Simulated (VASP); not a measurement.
**Cr: single point with PBE**

Crystal: Cr.

```xyz
2
Lattice="-2.0053 2.0053 1.0757 2.0053 -2.0053 1.0757 2.0053 2.0053 -1.0757" Properties=species:S:1:pos:R:3 pbc="T T T"
Cr    0.0000   -1.0027   -0.2689
Cr    0.0000    1.0027    0.2689
```

```
Program                : VASP 6.6.1
Task                   : single point
Functional             : PBE
Potentials or basis    : VASP PAW PBE potentials, release 64 (Cr_sv)
Cutoff                 : 700 eV
k mesh                 : 17 × 17 × 17
Occupations            : fermi-dirac, width 0.1 eV
Spin                   : collinear spin, ferromagnetic start
Starting moments       : [2.0, 2.0] μB
Dipole correction      : no
Further INCAR settings : ALGO = Normal; EDIFF = 1e-06; NBANDS = 25
```

- Pressure: 148.2 GPa
- Band gap on the k mesh: zero (filled and empty bands overlap)
- Net moment: 0.00 μB per cell
- Valence electrons inside the program's atomic spheres: Cr 12.35

Stress tensor (GPa, compression positive):
```
148.12   0.00   0.00
  0.00 148.12   0.00
  0.00   0.00 148.35
```

Levels at points of the mesh, in eV from the Fermi level:
Spin up:
```tsv
k point	band 12	band 13	band 14	band 15	band 16	band 17
(0.00, 0.00, 0.00)	-3.66	-3.01	1.53	1.53	1.60	1.60
```
Spin down:
```
           k point  band 11  band 12  band 13  band 14  band 15  band 16  band 17  band 18
(0.00, 0.00, 0.00)    -4.45    -3.66    -3.01     1.53     1.53     1.60     1.60     3.93
```

Wall time 5.6 min on 1 thread of Intel(R) Xeon(R) 6975P-C (Granite Rapids) (shared host), peak memory 0.45 GiB.

Caveat: the cell stands under pressure; the moments typed at the start vanished in this run.
